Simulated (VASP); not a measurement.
# MgH12Cl2O6 in VASP: further runs, part 2 of 2

VASP 6.6.1.

## Step 4: Single point, LDA

Contents of INCAR:

```
ALGO     = Normal         # electronic algorithm
EDIFF    = 1E-6           # SCF threshold, eV
ENCUT    = 520            # plane-wave cutoff, eV
GGA_COMPAT= False        
ISIF     = 2              # what is computed and relaxed
ISMEAR   = -1             # smearing method
LASPH    = True           # aspherical terms in the spheres
LCHARG   = False          # write CHGCAR
LREAL    = False          # projectors in reciprocal space
LWAVE    = False          # write WAVECAR
NBANDS   = 48             # bands
NELM     = 120            # most SCF steps
PREC     = Accurate       # precision mode
SIGMA    = 0.05           # smearing width, eV
```

Contents of KPOINTS:

```
k-points
0
Gamma
  1 1 1
```

Contents of POSCAR:

```
MgH12Cl2O6
1.0
    6.2658270000      0.0000000000      0.0000000000
    0.0000000000      6.2658270000      0.0000000000
    0.0000000000      0.0000000000      6.2658270000
O H Mg Cl
6 12 1 2
Direct
    1.0800489704      0.2429048871      0.7275336520
    0.6487890585      0.8162689458      0.0991409434
    0.1008805382      0.4988487553      0.1690439267
    0.5392584251      0.4788194759     -0.1257615316
    0.2215350025      0.9380405811      0.9661773298
    0.3505044107      0.7732099849      0.4304459731
    0.9361892692      0.2689349706      0.6905552930
    1.1064620839      0.1091954821      0.7966546156
    0.6182902911      0.8165881375     -0.0519324903
    0.6157367575      0.9671668241      0.1755873566
    0.1628516076      0.4131777018      0.2844955662
    0.0769571199      0.4227055742      0.0244022058
    0.6214183698      0.3813702485     -0.2263228780
    0.4379469781      0.4171995173     -0.0121931231
    0.2885014221      0.9483983519      1.1079942041
    0.1156271949      0.8121354133      0.9740932841
    0.2578111397      0.8241689405      0.5481000353
    0.2414366053      0.7819079588      0.3091212062
    0.6342339168      0.6048044416      0.3504884511
    0.5857008181      0.2663495178      0.4250197141
    0.8132845034     -0.2522412445      0.6525395610
```

Potentials or basis: VASP PAW LDA potentials, release 64 (O, H, Mg, Cl).

Started as:

```sh
$ cat potpaw_LDA.64/O/POTCAR potpaw_LDA.64/H/POTCAR potpaw_LDA.64/Mg/POTCAR potpaw_LDA.64/Cl/POTCAR > POTCAR
$ mpirun -np 1 vasp_gam > vasp.out
```

OUTCAR:

```text
EDIFF = 1E-6
   ENCUT = 520
   ISIF = 2
   ISMEAR = -1
   LASPH = True
   LREAL = False
   NELM = 120
   PREC = Accurate

 ion  position               nearest neighbor table
   1  0.080  0.243  0.728-   7 0.94   8 0.96
   2  0.649  0.816  0.099-   9 0.97  10 1.08  19 2.06
   3  0.101  0.499  0.169-  11 0.98  12 1.04
   4  0.539  0.479  0.874-  13 1.02  14 1.03
   5  0.222  0.938  0.966-  15 0.98  16 1.03
   6  0.351  0.773  0.430-  17 0.99  18 1.02  19 2.13
[... 274 lines left out ...]
  Total       -4.4109795     -3.0956340     -8.7847505      1.0751980     -4.4703596      1.2319641
  in kB      -28.7283327    -20.1616000    -57.2143299      7.0026727    -29.1150701      8.0236772
  external PRESSURE =     -35.3680875 kB  Pullay stress =       0.0000000 kB

 VOLUME and BASIS-vectors are now :
 -----------------------------------------------------------------------------
  energy-cutoff  :      520.00
  volume of cell :      246.00
      direct lattice vectors                 reciprocal lattice vectors
     6.265827000  0.000000000  0.000000000     0.159595852  0.000000000  0.000000000
     0.000000000  6.265827000  0.000000000     0.000000000  0.159595852  0.000000000
     0.000000000  0.000000000  6.265827000     0.000000000  0.000000000  0.159595852

 POSITION                                       TOTAL-FORCE (eV/Angst)
 -----------------------------------------------------------------------------------
      0.50157      1.52200      4.55860         1.590141      1.962945     -0.150055
      4.06520      5.11460      0.62120        -0.415151      2.449979      3.795220
      0.63210      3.12570      1.05920        -0.359812      0.285674     -1.447032
      3.37890      3.00020      5.47783        -0.572764     -0.350544      1.159743
      1.38810      5.87760      6.05390        -1.264489     -1.554390      0.227633
      2.19620      4.84480      2.69710        -1.622340      0.356716     -1.568651
[... 13 lines left out ...]
      3.66990      1.66890      2.66310        -0.011558     -1.185905     -0.348429
      5.09590      4.68533      4.08870         0.632531      0.027808     -0.582398
 -----------------------------------------------------------------------------------
    total drift:                               -0.000114     -0.001346      0.000577

  FREE ENERGIE OF THE ION-ELECTRON SYSTEM (eV)
  ---------------------------------------------------
  free  energy   TOTEN  =      -102.6512882125 eV

  energy  without entropy=     -102.6512882124  energy(sigma->0) =     -102.65128821
```

OSZICAR:

```text
N       E                     dE             d eps       ncg     rms          rms(c)
DAV:   1     0.470167184857E+03    0.47017E+03   -0.33620E+04    96   0.122E+03
DAV:   2    -0.683290559174E+02   -0.53850E+03   -0.50967E+03   120   0.280E+02
DAV:   3    -0.112513802599E+03   -0.44185E+02   -0.43880E+02   120   0.870E+01
DAV:   4    -0.113182588775E+03   -0.66879E+00   -0.66700E+00   120   0.120E+01
DAV:   5    -0.113192239027E+03   -0.96503E-02   -0.96475E-02   120   0.143E+00    0.189E+01
DAV:   6    -0.103240208277E+03    0.99520E+01   -0.32866E+01   112   0.245E+01    0.760E+00
DAV:   7    -0.102869417921E+03    0.37079E+00   -0.87101E-01    96   0.459E+00    0.470E+00
DAV:   8    -0.102656784147E+03    0.21263E+00   -0.36439E-01   120   0.350E+00    0.725E-01
DAV:   9    -0.102650238776E+03    0.65454E-02   -0.46495E-02   120   0.118E+00    0.344E-01
DAV:  10    -0.102651161453E+03   -0.92268E-03   -0.12002E-02   120   0.493E-01    0.191E-01
DAV:  11    -0.102651024829E+03    0.13662E-03   -0.71102E-04   128   0.180E-01    0.108E-01
DAV:  12    -0.102651267414E+03   -0.24259E-03   -0.64646E-04   120   0.147E-01    0.330E-02
DAV:  13    -0.102651281508E+03   -0.14094E-04   -0.97564E-05   120   0.598E-02    0.151E-02
DAV:  14    -0.102651285871E+03   -0.43633E-05   -0.19268E-05   120   0.198E-02    0.877E-03
DAV:  15    -0.102651287864E+03   -0.19926E-05   -0.45843E-06    96   0.139E-02    0.373E-03
DAV:  16    -0.102651288213E+03   -0.34843E-06   -0.78044E-07    88   0.555E-03
   1 F= -.10265129E+03 E0= -.10265129E+03  d E =-.572731E-10
```

stdout:

```text
POSCAR found type information on POSCAR O H MgCl
 POSCAR found :  4 types and      21 ions
 scaLAPACK will be used
 -----------------------------------------------------------------------------
|                                                                             |
|                                                                             |
|     You have a (more or less) 'large supercell' and for larger cells it     |
|     might be more efficient to use real-space projection operators.         |
|     Therefore, try LREAL= Auto in the INCAR file.                           |
|     Mind: For very accurate calculation, you might also keep the            |
|     reciprocal projection scheme (i.e. LREAL=.FALSE.).                      |
|                                                                             |
 -----------------------------------------------------------------------------

 LDA part: xc-table for (Slater(with rela. corr.)+CA(PZ))
 , standard interpolation
 POSCAR, INCAR and KPOINTS ok, starting setup
 FFT: planning ... GRIDC
 FFT: planning ... GRID_SOFT
 FFT: planning ... GRID
 WAVECAR not read
 entering main loop
```

Wall time 28 s (1 thread of Intel Xeon (Emerald Rapids), shared host); peak memory 0.25 GiB.

Results:

| Property | Result |
| --- | --- |
| Free energy | -102.6513 eV |
| Pressure | -3.5 GPa |
| Largest force | 4.536 eV/Å |

Forces on the atoms (eV/Å):
```
O    1.590  1.963 -0.150
O   -0.415  2.450  3.795
O   -0.360  0.286 -1.447
O   -0.573 -0.351  1.160
O   -1.264 -1.554  0.228
O   -1.622  0.357 -1.569
H   -1.656 -0.153 -0.494
H   -0.026 -1.270  0.856
H   -0.145 -0.253 -1.119
H    0.774 -2.243 -1.521
H   -0.108 -0.427 -0.310
H    0.433  0.122  1.479
H   -1.402  0.348  1.215
H    1.257 -0.061 -2.019
H   -0.033  0.171 -0.459
H    1.185  1.256 -0.051
H    0.627 -0.294  0.321
H    0.970 -0.871  1.042
Mg   0.147  1.682 -0.026
Cl  -0.012 -1.186 -0.348
Cl   0.633  0.028 -0.582
```

Caveat: the k points lie up to 1.00 Å⁻¹ apart, too coarse for converged energies, forces and pressures; the atoms stand as in a frame of molecular dynamics.

## Step 5: Summary

```csv
cell,pressure (GPa),largest force (eV/Å)
"as given, atomic positions A",0.8,0.49
"as given, atomic positions B",3.7,5.61
"as given, atomic positions C",-3.5,4.54
```

Alike in all rows: task single point; level LDA; potentials or basis VASP PAW LDA potentials, release 64 (O, H, Mg, Cl); no spin polarisation; k mesh 1 × 1 × 1; cutoff (eV) 520; smearing fermi-dirac 0.05 eV.

Caveats: all runs use coarse meshes; the atoms stand as in a frame of molecular dynamics (at least some runs).

Absolute energies hang on the potentials; compare differences alone.
